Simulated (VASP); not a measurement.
# Sn2TeS (P6_3mc) in VASP: relaxation of cell and atoms with PBE

Aim: the relaxation of cell and atoms of Sn2TeS with PBE.

Program: VASP 6.6.1. These are calculated values, not measurements. Logs are shortened: lines on timing, memory, paths and dates and some standing lists are left out, and cuts for length are marked.

## (1) The cell of the first run

Symmetry: P6_3mc, No. 186, hexagonal system. Conventional cell: a = 4.268 Å, b = 4.268 Å, c = 15.473 Å, α = 90.00°, β = 90.00°, γ = 120.00°. Sn (site symmetry 3m) has 3 Te at 3.01 Å and 3 S at 3.38 Å and 1 Sn at 3.59 Å within 4.0 Å. Sn (site symmetry 3m) has 3 S at 2.77 Å and 3 Te at 3.45 Å and 1 Sn at 3.59 Å within 3.7 Å. Within 4.0 Å of Te (site symmetry 3m) lie 6 Sn at 3.01 to 3.45 Å. S (site symmetry 3m) has 6 Sn at 2.77 to 3.38 Å within 3.7 Å.

## (2) Relaxation of cell and atoms, PBE

INCAR reads:

```
SYSTEM = Sn2TeS
  ALGO = Normal
  EDIFF = 1E-7
  EDIFFG = -0.01
  ENCUT = 500
  GGA = PE
  GGA_COMPAT = .FALSE.
  IBRION = 2
  ISIF = 3
  ISMEAR = 0
  KPAR = 4
  LASPH = .TRUE.
  LCHARG = .FALSE.
  LREAL = .FALSE.
  LWAVE = .FALSE.
  NELM = 120
  NELMIN = 4
  NSW = 100
  PREC = Accurate
  SIGMA = 0.01
```

KPOINTS reads:

```
k-points
0
G
  12 12 4
  0 0 0
```

POSCAR reads:

```
Sn2TeS
1.0
    4.2678719954      0.0000000000      0.0000000000
   -2.1339359977      3.6960855682      0.0000000000
    0.0000000000      0.0000000000     15.4730270861
Sn Te S
4 2 2
Direct
    0.3333333333      0.6666666667      0.6198879957
    0.6666666667      0.3333333333      0.1198879957
    0.6666666667      0.3333333333      0.3519801796
    0.3333333333      0.6666666667      0.8519801796
    0.0000000000      0.0000000000      0.0084093448
    0.0000000000      0.0000000000      0.5084093448
    0.3333333333      0.6666666667      0.2697258757
    0.6666666667      0.3333333333      0.7697258757
```

Potentials or basis: VASP PAW PBE potentials, release 64 (Sn_d, Te, S).

Command:

```sh
$ cat potpaw_PBE.64/Sn_d/POTCAR potpaw_PBE.64/Te/POTCAR potpaw_PBE.64/S/POTCAR > POTCAR
$ mpirun -np 4 vasp_std > vasp.out
```

OUTCAR:

```text
SYSTEM = Sn2TeS
   EDIFF = 1E-7
   EDIFFG = -0.01
   ENCUT = 500
   GGA = PE
   IBRION = 2
   ISIF = 3
   ISMEAR = 0
   LASPH = .TRUE.
   LREAL = .FALSE.
   NELM = 120
   NELMIN = 4
   NSW = 100
   PREC = Accurate

 ion  position               nearest neighbor table
   1  0.333  0.667  0.620-   6 3.01   6 3.01   6 3.01   4 3.59
   2  0.667  0.333  0.120-   5 3.01   5 3.01   5 3.01   3 3.59
   3  0.667  0.333  0.352-   7 2.77   7 2.77   7 2.77   6 3.45   6 3.45   6 3.45   2 3.59
   4  0.333  0.667  0.852-   8 2.77   8 2.77   8 2.77   5 3.45   5 3.45   5 3.45   1 3.59
   5  0.000  0.000  0.008-   2 3.01   2 3.01   2 3.01   4 3.45   4 3.45   4 3.45
   6  0.000  0.000  0.508-   1 3.01   1 3.01   1 3.01   3 3.45   3 3.45   3 3.45
   7  0.333  0.667  0.270-   3 2.77   3 2.77   3 2.77
   8  0.667  0.333  0.770-   4 2.77   4 2.77   4 2.77

  LATTYP: Found a hexagonal cell.
 ALAT       =     4.2678719954
 C/A-ratio  =     3.6254665329

  Lattice vectors:

 A1 = (   4.2678719954,   0.0000000000,   0.0000000000)
 A2 = (  -2.1339359977,   3.6960855682,   0.0000000000)
 A3 = (   0.0000000000,   0.0000000000,  15.4730270861)

Analysis of symmetry for initial positions (statically):
=====================================================================
 Subroutine PRICEL returns:
 Original cell was already a primitive cell.

 Routine SETGRP: Setting up the symmetry group for a
 hexagonal supercell.

 Subroutine GETGRP returns: Found 12 space group operations
 (whereof  6 operations were pure point group operations)
 out of a pool of 24 trial point group operations.

The static configuration has the point symmetry C_3v.
 The point group associated with its full space group is C_6v.

Analysis of symmetry for dynamics (positions and initial velocities):
=====================================================================
 Subroutine PRICEL returns:
 Original cell was already a primitive cell.

 Routine SETGRP: Setting up the symmetry group for a
 hexagonal supercell.

 Subroutine GETGRP returns: Found 12 space group operations
 (whereof  6 operations were pure point group operations)
 out of a pool of 24 trial point group operations.

The dynamic configuration has the point symmetry C_3v.
 The point group associated with its full space group is C_6v.
[... 115 lines left out ...]
   IBRION =      2    ionic relax: 0-MD 1-quasi-New 2-CG
   NFREE  =      1    steps in history (QN), initial steepest desc. (CG)
   ISIF   =      3    stress and relaxation
   ISYM   =      2    0-nonsym 1-usesym 2-fastsym
   POTIM  = 0.5000    time-step for ionic-motion
   TEBEG  =    0.0;   TEEND  =   0.0 temperature during run
   PSTRESS=    0.0 pullay stress
   NELECT =      80.0000    total number of electrons
   NUPDOWN=      -1.0000    fix difference up-down
   EMIN   =  10.00;   EMAX   =-10.00  energy-range for DOS
   EFERMI =   0.00;   METHOD = LEGACY
   ISMEAR =     0;   SIGMA  =   0.01  broadening in eV -4-tet -1-fermi 0-gaus
   EFERMI_NEDOS =   21; number of points for ismear=-14 and -15
   IALGO  =     38    algorithm
   IMIX   =      4    mixing-type and parameters
     AMIX     =   0.40;   BMIX     =  1.00
     AMIX_MAG =   1.60;   BMIX_MAG =  1.00
  volume/ion in A,a.u.               =      30.51       205.89
  Fermi-wavevector in a.u.,A,eV,Ry     =   1.128744  2.133016 17.334664  1.274062
  Thomas-Fermi vector in A             =   2.265435
   LORBIT       =      0    0 simple, 1 ext, 2 COOP (PROOUT), +10 PAW based schemes
   GGA     = PE    functional components
   LHFCALC =     F    Hartree Fock is set to
   AEXX    =    0.0000 exact exchange contribution
   IVDW    =     0    specifies the selected vdW correction
   LEPSILON=     F    determine dielectric tensor
   LRPA    =     F    only Hartree local field effects (RPA)
 conjugate gradient relaxation of ions
 non-spin polarized calculation
 Gauss-broadening in eV      SIGMA  =   0.01
  energy-cutoff  :      500.00
  volume of cell :      244.08
 maximum number of plane-waves:      6248
 NGX is ok and might be reduce to    32

--------------------------------------- Ionic step        1  -------------------------------------------

 number of electron      80.0000019 magnetization

 Free energy of the ion-electron system (eV)
  ---------------------------------------------------
  ext. energy  EPLUGINS =         0.00000000
  ---------------------------------------------------
  free energy    TOTEN  =       -32.30549740 eV

  energy without entropy =      -32.30549740  energy(sigma->0) =      -32.30549740

------------------------ aborting loop because EDIFF is reached ----------------------------------------

  FORCE on cell =-STRESS in cart. coord.  units (eV):
  Direction    XX          YY          ZZ          XY          YZ          ZX
  --------------------------------------------------------------------------------------
  -------------------------------------------------------------------------------------
  Total        0.0481683      0.0481683      0.1493319      0.0000000      0.0000000      0.0000000
  in kB        0.3161865      0.3161865      0.9802448      0.0000000      0.0000000      0.0000000
  external PRESSURE =       0.5375392 kB  Pullay stress =       0.0000000 kB
[... 239 lines left out ...]
--------------------------------------- Ionic step        7  -------------------------------------------

 number of electron      80.0000015 magnetization

 Free energy of the ion-electron system (eV)
  ---------------------------------------------------
  ext. energy  EPLUGINS =         0.00000000
  ---------------------------------------------------
  free energy    TOTEN  =       -32.30607636 eV

  energy without entropy =      -32.30607636  energy(sigma->0) =      -32.30607636

 E-fermi :   5.7989     XC(G=0):  -9.1762

 val. band max:        5.7620563865   @ k =   0.0833  -0.0000   0.0000
 cond. band min:       5.8347387522   @ k =   0.5000  -0.0000   0.0000
 fundamental gap:      0.0726823657
 Fermi energy:         5.7988543340

 k-point     1 :       0.0000    0.0000    0.0000
  band No.  band energies     occupation
      1     -16.0041      2.00000
      2     -16.0033      2.00000
      3     -15.9975      2.00000
      4     -15.9975      2.00000
      5     -15.9973      2.00000
      6     -15.9973      2.00000
[... 1213 lines left out ...]
     47       8.4530      0.00000
     48       8.6761      0.00000

 [... further k-points ...]

------------------------ aborting loop because EDIFF is reached ----------------------------------------

  FORCE on cell =-STRESS in cart. coord.  units (eV):
  Direction    XX          YY          ZZ          XY          YZ          ZX
  --------------------------------------------------------------------------------------
  -------------------------------------------------------------------------------------
  Total        0.0192588      0.0192588      0.0008049      0.0000000      0.0000000      0.0000000
  in kB        0.1265215      0.1265215      0.0052878      0.0000000      0.0000000      0.0000000
  external PRESSURE =       0.0861103 kB  Pullay stress =       0.0000000 kB
[... 23 lines left out ...]
  FREE ENERGIE OF THE ION-ELECTRON SYSTEM (eV)
  ---------------------------------------------------
  free  energy   TOTEN  =       -32.3060763607 eV

  energy  without entropy=      -32.3060763605  energy(sigma->0) =      -32.30607636

 reached required accuracy - stopping structural energy minimisation
```

OSZICAR:

```text
N       E                     dE             d eps       ncg     rms          rms(c)
DAV:   1     0.820516140545E+03    0.82052E+03   -0.35533E+04  5768   0.197E+03
DAV:   2     0.103642747601E+03   -0.71687E+03   -0.69808E+03  5496   0.572E+02
DAV:   3    -0.240620523060E+02   -0.12770E+03   -0.12216E+03  6656   0.196E+02
[... 70 lines left out ...]
DAV:   3    -0.323060819086E+02    0.19985E-04   -0.78055E-05  7048   0.675E-02    0.230E-02
DAV:   4    -0.323060749700E+02    0.69387E-05   -0.20961E-05  7256   0.372E-02    0.101E-02
DAV:   5    -0.323060758889E+02   -0.91897E-06   -0.24209E-06  6824   0.998E-03    0.329E-03
DAV:   6    -0.323060763898E+02   -0.50091E-06   -0.20731E-07  4232   0.302E-03    0.102E-03
DAV:   7    -0.323060763607E+02    0.29147E-07   -0.41095E-08  3456   0.172E-03
   7 F= -.32306076E+02 E0= -.32306076E+02  d E =-.797322E-04
```

CONTCAR:

```text
Sn2TeS
   1.00000000000000
     4.2643281711887786    0.0000000000000000    0.0000000000000000
    -2.1321640855943893    3.6930165264063270   -0.0000000000000000
     0.0000000000000000    0.0000000000000000   15.4861131034635555
  Sn              Te              S
     4     2     2
Direct
     0.3333333332999970    0.6666666667000030    0.6200160920415103
     0.6666666667000030    0.3333333332999970    0.1200160920415103
     0.6666666667000030    0.3333333332999970    0.3523579472881253
     0.3333333332999970    0.6666666667000030    0.8523579472881253
     0.0000000000000000    0.0000000000000000    0.0078698355369354
     0.0000000000000000    0.0000000000000000    0.5078698355369355
     0.3333333332999970    0.6666666667000030    0.2697595209334222
     0.6666666667000030    0.3333333332999970    0.7697595209334223

  0.00000000E+00  0.00000000E+00  0.00000000E+00
  0.00000000E+00  0.00000000E+00  0.00000000E+00
  0.00000000E+00  0.00000000E+00  0.00000000E+00
  0.00000000E+00  0.00000000E+00  0.00000000E+00
  0.00000000E+00  0.00000000E+00  0.00000000E+00
  0.00000000E+00  0.00000000E+00  0.00000000E+00
  0.00000000E+00  0.00000000E+00  0.00000000E+00
  0.00000000E+00  0.00000000E+00  0.00000000E+00
```

Wall time 25 min (4 MPI ranks of Oxide Virtual Turin-like, shared host); peak memory 0.69 GiB.

Results:

| Quantity | Value |
| --- | --- |
| Free energy | -32.3061 eV |
| Relaxed volume | 30.48 Å³/atom |
| Relaxed cell | a = 4.264 Å, b = 4.264 Å, c = 15.486 Å, α = 90.00°, β = 90.00°, γ = 120.00° |
| Space group after relaxing (to 0.1 Å) | P6_3mc (No. 186) |
| Energy gained by relaxing | 0.1 meV/atom |
| Ionic steps | 7 |
| Pressure after relaxing | 0.0 GPa |
| Largest force after relaxing | 0.003 eV/Å |
| Band gap on the k mesh | 0.07 eV (least direct gap 0.82 eV) |

Forces in eV/Å, atoms in the order of the input:
```
Sn   0.000  0.000  0.000
Sn   0.000  0.000  0.000
Sn   0.000  0.000  0.000
Sn   0.000  0.000  0.000
Te   0.000  0.000 -0.003
Te   0.000  0.000 -0.003
S    0.000  0.000  0.003
S    0.000  0.000  0.003
```

Step by step:
```tsv
step	energy change (eV)	largest force (eV/Å)	pressure (GPa)	volume (Å³)
1	0.0000	0.0498	0.05	244.08
2	-0.0003	0.0236	-0.03	244.44
3	-0.0003	0.0165	-0.06	244.54
4	-0.0005	0.0132	-0.03	244.28
5	-0.0005	0.0166	0.00	244.02
6	-0.0005	0.0108	0.01	243.97
7	-0.0006	0.0030	0.01	243.88
```

Final structure:
```yaml
crystal:
  lattice:
    - [4.26433, 0.00000, 0.00000]
    - [-2.13216, 3.69302, 0.00000]
    - [0.00000, 0.00000, 15.48611]
  atoms:
    - { symbol: Sn, position: [0.33333, 0.66667, 0.62002] }
    - { symbol: Sn, position: [0.66667, 0.33333, 0.12002] }
    - { symbol: Sn, position: [0.66667, 0.33333, 0.35236] }
    - { symbol: Sn, position: [0.33333, 0.66667, 0.85236] }
    - { symbol: Te, position: [0.00000, 0.00000, 0.00787] }
    - { symbol: Te, position: [0.00000, 0.00000, 0.50787] }
    - { symbol: S, position: [0.33333, 0.66667, 0.26976] }
    - { symbol: S, position: [0.66667, 0.33333, 0.76976] }
```

Levels at points of the mesh, in eV from the valence-band top:
```csv
k point,band 38,band 39,band 40,band 41,band 42,band 43
"(0.00, 0.00, 0.00)",-1.31,-0.88,-0.22,1.09,1.90,1.90
"(0.50, 0.00, 0.00)",-2.12,-1.21,-0.96,0.07,1.41,1.64
"(0.00, 0.00, 0.50)",-1.32,-0.55,-0.55,1.47,1.47,1.96
"(0.50, 0.00, 0.50)",-2.27,-1.38,-1.38,0.89,0.89,1.71
```

Caveat: semilocal functionals underestimate gaps, and a narrow one can read as zero; spin-orbit coupling is left out, which moves the levels of the heavy elements.
